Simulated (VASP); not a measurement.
Input of a VASP 6.6.1 run:

Contents of INCAR:

```
SYSTEM = Sc4SiS2
ALGO     = Normal         ! electronic algorithm
EDIFF    = 1E-6           ! SCF threshold, eV
ENCUT    = 500            ! plane-wave cutoff, eV
GGA      = PE             ! functional
GGA_COMPAT= .False.      
ISIF     = 2              ! what is computed and relaxed
ISMEAR   = 0              ! smearing method
LASPH    = .True.         ! aspherical terms in the spheres
LCHARG   = .True.         ! write CHGCAR
LELF     = .True.         ! ELF
LREAL    = .False.        ! projectors in reciprocal space
LVHAR    = .True.       
LWAVE    = .False.        ! write WAVECAR
NBANDS   = 39             ! bands
NELM     = 120            ! most SCF steps
PREC     = Accurate       ! precision mode
SIGMA    = 0.2            ! smearing width, eV
```

Contents of KPOINTS:

```
k-points
0
Gamma
  3 3 3
  0 0 0
```

The input POSCAR:

```
Sc4SiS2
1.0
    5.2411688918      0.0000000000      0.0000000000
    0.0000000000      5.2411688918      0.0000000000
    0.0000000000      0.0000000000      5.2298335200
Sc Si S
4 1 2
Direct
    0.0000000000      0.0000000000      0.0000000000
    0.5000000000      0.5000000000      0.0000000000
    0.0000000000      0.5000000000      0.5000000000
    0.5000000000      0.0000000000      0.5000000000
    0.0000000000      0.0000000000      0.5000000000
    0.0000000000      0.5000000000      0.0000000000
    0.5000000000      0.0000000000      0.0000000000
```

Potentials or basis: VASP PAW PBE potentials, release 64 (Sc_sv, Si, S).

Run with:

```sh
$ cat potpaw_PBE.64/Sc_sv/POTCAR potpaw_PBE.64/Si/POTCAR potpaw_PBE.64/S/POTCAR > POTCAR
$ mpirun -np 1 vasp_std > vasp.out
```

**Question.** Estimate the band gap on the k mesh.

**Answer.** Zero (bands 30 and 31 overlap by 0.25 eV).

**Question.** Estimate the pressure.

**Answer.** -0.3 GPa.

Stress tensor (GPa, compression positive):
```
-0.41  0.00  0.00
 0.00 -0.41  0.00
 0.00  0.00 -0.11
```

Caveat: the k points lie up to 0.40 Å⁻¹ apart.

The PBE single point behind this (7 atoms in its input) took 41 s on one MPI rank of Intel Xeon (Emerald Rapids). The host was shared, so the time is rough.
